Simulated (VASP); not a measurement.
NbSeS: single point with PBE+D3(BJ)

NbSeS, a slab with vacuum:

```xyz
3
Lattice="3.3794 0.0000 0.0000 -1.6897 2.9266 0.0000 0.0000 0.0000 20.2288" Properties=species:S:1:pos:R:3 pbc="T T T"
Se    1.6897    0.9755    8.4917
Nb    0.0000    0.0000   10.2258
S     1.6897    0.9755   11.7312
```

```yaml
Program: VASP 6.6.1
Task: single point
Functional: PBE
Dispersion: D3(BJ)
Potentials_or_basis: VASP PAW PBE potentials, release 64 (Se, Nb_sv, S)
Cutoff: 400 eV
k_mesh: 12 × 12 × 1
Occupations: gaussian, width 0.05 eV
Spin: collinear spin, ferromagnetic start
Starting_moments: "[0.0, 1.0, 0.0] μB"
```

- Largest force: 0.016 eV/Å
- Net moment: 0.23 μB per cell
- Site moments: Se +0.01; Nb +0.13; S +0.01 μB
- Valence electrons inside the program's atomic spheres: Se 3.87; Nb 10.58; S 3.73
- Dispersion energy per atom: -0.321 eV

Forces on the atoms (eV/Å):
```
Se   0.000  0.000 -0.005
Nb   0.000  0.000  0.016
S    0.000  0.000 -0.010
```

Levels at points of the mesh, in eV from the Fermi level:
Spin up:
```
           k point  band 10  band 11  band 12  band 13  band 14  band 15  band 16  band 17
(0.00, 0.00, 0.00)    -1.52    -0.87    -0.87     0.72     3.00     3.00     3.19     3.19
(0.50, 0.00, 0.00)    -2.74    -1.49    -0.78    -0.24     2.73     3.09     3.96     4.59
```
Spin down:
```tsv
k point	band 10	band 11	band 12	band 13	band 14	band 15
(0.00, 0.00, 0.00)	-1.51	-0.82	-0.82	0.85	3.04	3.04
(0.50, 0.00, 0.00)	-2.70	-1.46	-0.76	-0.09	2.88	3.25
```

Run time: 8.8 min on 1 thread of Intel Xeon 6975P-C, with other jobs on the host, peak memory 0.39 GiB.
